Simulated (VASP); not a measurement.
Runs of VASP 6.6.1 on Os. The structure is that of space group Fd-3m (No. 227), or close to it. The cells are those of the table. This isn't the form of Os at room conditions, which is hcp.

| task | cell | cutoff (eV) | gap on the mesh (eV) | pressure (GPa) |
| --- | --- | --- | --- | --- |
| single point | a = 3.776 Å, angles 60.0°, 2 atoms | 520 | none | 17.8 |
| relaxation of cell and atoms | relaxed to 10 GPa from a = 3.719 Å, angles 60.0°, 2 atoms | 600 | none | 10.1 |
| relaxation of cell and atoms | relaxed from a = 3.719 Å, angles 60.0°, 2 atoms | 600 | none | 0.0 |
| single point | a = 3.869 Å, angles 60.0°, 2 atoms | 520 | none | (a) |
| single point | a = 3.740 Å, angles 60.0°, 2 atoms | 520 | none | 27.3 |

Alike in all rows: level LDA; potentials or basis VASP PAW LDA potentials, release 64 (Os); no spin polarisation; k mesh 15 × 15 × 15; smearing gaussian 0.05 eV.

Problem. Fill in the values left out.

Solution. (a) -1.5.

Caveats: spin-orbit coupling is left out, which moves the levels of the heavy elements; the cell stands under pressure (at least some runs); the cell is relaxed towards a set pressure, so the run minimises the enthalpy, not the energy (at least some runs).

A k mesh can miss the band edges, and the runs leave out spin-orbit coupling on Os.

A gap of «none» marks levels without a gap at the run's occupations.

Wall-clock times with 2 atoms in the input: LDA single point (3 runs), 46 to 60 s each; LDA cell relaxation (2 runs), 3.2 to 5.1 min each. They ran on one MPI rank of Intel Xeon Platinum 8259CL (Skylake/Cascade Lake). Launch command: `mpirun -np 1 vasp_std > vasp.out`. This isn't a like-for-like benchmark. The hosts were shared, so the times are rough.
